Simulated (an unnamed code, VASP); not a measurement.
# Two plane-wave programs on Ga2O3

Contents of INCAR:

```
SYSTEM = Ga2O3
PREC = Accurate
ENCUT = 600
EDIFF = 1E-6
ISMEAR = 0
SIGMA = 0.1
LREAL = .False.
LASPH = .True.
NELM = 150
ALGO = Normal
ISIF = 3
LWAVE = .False.
LCHARG = .False.
ISPIN = 2
MAGMOM = 0 0 1 1 1
LORBIT = 11
GGA = PE
IBRION = 2
NSW = 90
EDIFFG = -0.04
```

The input KPOINTS:

```
regular mesh
0
Gamma
  6 6 6
  0 0 0
```

Contents of POSCAR:

```
Ga2O3
1.0
    2.4306157600      1.4033166600      2.9947222200
   -2.4306157600      1.4033166600      2.9947222200
    0.0000000000     -2.8066333300      2.9947222200
Ga O
2 3
Direct
    0.1921916900      0.1921916900      0.1921916900
    0.8078083100      0.8078083100      0.8078083100
    0.5000000000      0.5000000000      0.0000000000
    0.0000000000      0.5000000000      0.5000000000
    0.5000000000      0.0000000000      0.5000000000
```

Input for the unnamed code:

```yaml
crystal:
  lattice:
    - [2.43061576, 1.40331666, 2.99472222]
    - [-2.43061576, 1.40331666, 2.99472222]
    - [0.0, -2.80663333, 2.99472222]
  atoms:
    - { symbol: Ga, position: [0.19219169, 0.19219169, 0.19219169] }
    - { symbol: Ga, position: [0.80780831, 0.80780831, 0.80780831] }
    - { symbol: O, position: [0.5, 0.5, 0.0], spin: 1.0 }
    - { symbol: O, position: [0.0, 0.5, 0.5], spin: 1.0 }
    - { symbol: O, position: [0.5, 0.0, 0.5], spin: 1.0 }
basis:
  ecutwfc: 420
kpoints:
  mp_grid: { grid: [6, 6, 6] }
hamiltonian:
  xc: pbe
scf:
  occupations: { method: gaussian, width: 0.1 }
  lower_state_search: "off"
output:
  forces: true
  stress: true
  eigenvalues: true
  populations: true
magnetization:
  spin_polarized: true
relax:
  adjacent_minimum: "off"
  f_tol: 0.04
  max_steps: 70
  cell: { stress_tol: 0.4 }
```

Alike in both runs: task relaxation of cell and atoms; functional PBE; k mesh 6 × 6 × 6; occupations gaussian, width 0.1 eV; collinear spin.

```csv
,VASP,unnamed code
version,VASP 6.6.1,unnamed code
potentials or method,"VASP PAW PBE potentials, release 64 (Ga_d, O)","scalar-relativistic, plane waves, PAW"
plane-wave cutoff (eV),600,420
valence electrons in the cell,44,44
```

|  | VASP | unnamed code | unnamed code less VASP |
| --- | --- | --- | --- |
| gap on the k mesh at the Fermi level, each at its own relaxed structure (eV) | 1.82 | 1.88 | +0.062 |
| net moment per atom (μB) | 0.00 | 0.00 | 0.000 |
| relaxed volume (Å³/atom) | 21.01 | 23.96 | +2.948 |
| relaxed length of the cell vector where the two differ most in proportion (Å) | 4.820 | 5.131 | +0.3113 |

One of these differences is far larger than is usual between the two programs; its cause wasn't traced. The unnamed code's warnings: seeded moment not kept.

Noted on VASP's run: the volume moved by over 15 %.

How long it took:

- unnamed code: 5.0 min of wall time on 1 thread of an Intel Xeon Platinum 8259CL (Skylake/Cascade Lake), started by `dft run input.yaml --threads 1 --pin off --max-ram 2560MiB --backend cpu --events-out ev --progress --plain --runs-dir out`.

Each time is that of a single run on a shared host, so it is rough. The unnamed code's time covers its whole relaxation, of 28 steps. The unnamed code was a development build. These times show the scale of the cost.
